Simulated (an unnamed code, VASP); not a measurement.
SnTe: VASP beside the unnamed code

```
CELL_PARAMETERS angstrom
3.89182 0.00000 0.00000
0.00000 3.89182 0.00000
0.00000 0.00000 3.89182
ATOMIC_POSITIONS crystal
Sn 0.00000 0.00000 0.00000
Te 0.50000 0.50000 0.50000
```

Alike in both runs: task single point; functional PBE-based screened hybrid with a share of 0.05 of exact exchange and HFSCREEN = 0.2078; k mesh 4 × 4 × 4; occupations fermi-dirac, width 0.02 eV; no spin polarisation.

|  | VASP | unnamed code |
| --- | --- | --- |
| version | VASP 6.6.1 | unnamed code |
| potentials or method | VASP PAW PBE potentials, release 64 (Sn_d, Te) | plane waves |
| plane-wave cutoff (eV) | 520 | 420 |
| valence electrons in the cell | 20 | 30 |

```tsv
	VASP	unnamed code	unnamed code less VASP
pressure (GPa)	-0.3	-0.3	+0.08
```

VASP's potentials were made for PBE, not for PBE-based screened hybrid. VASP's potentials hold 20 valence electrons a cell and the unnamed code's 30, so a difference there can come from the potentials and not from the codes. The unnamed code's warnings: filled band counts differ across k points, stress exchange threshold loose, stress scf threshold loose.

The k mesh is coarse, so the values compare programs but aren't converged. Neither program's run includes spin-orbit coupling.

Cost of the runs:

- unnamed code: 13 s of wall time on 4 threads of an Intel Xeon Platinum 8259CL (Skylake/Cascade Lake), started by `dft run input.yaml --threads 4 --pin off --max-ram 3686MiB --backend cpu --events-out ev --progress --plain --runs-dir out`.

Each run was timed once on a shared host, so it is rough. A run may also have computed things that aren't shown. The unnamed code was a development build. These times show the scale of the cost.
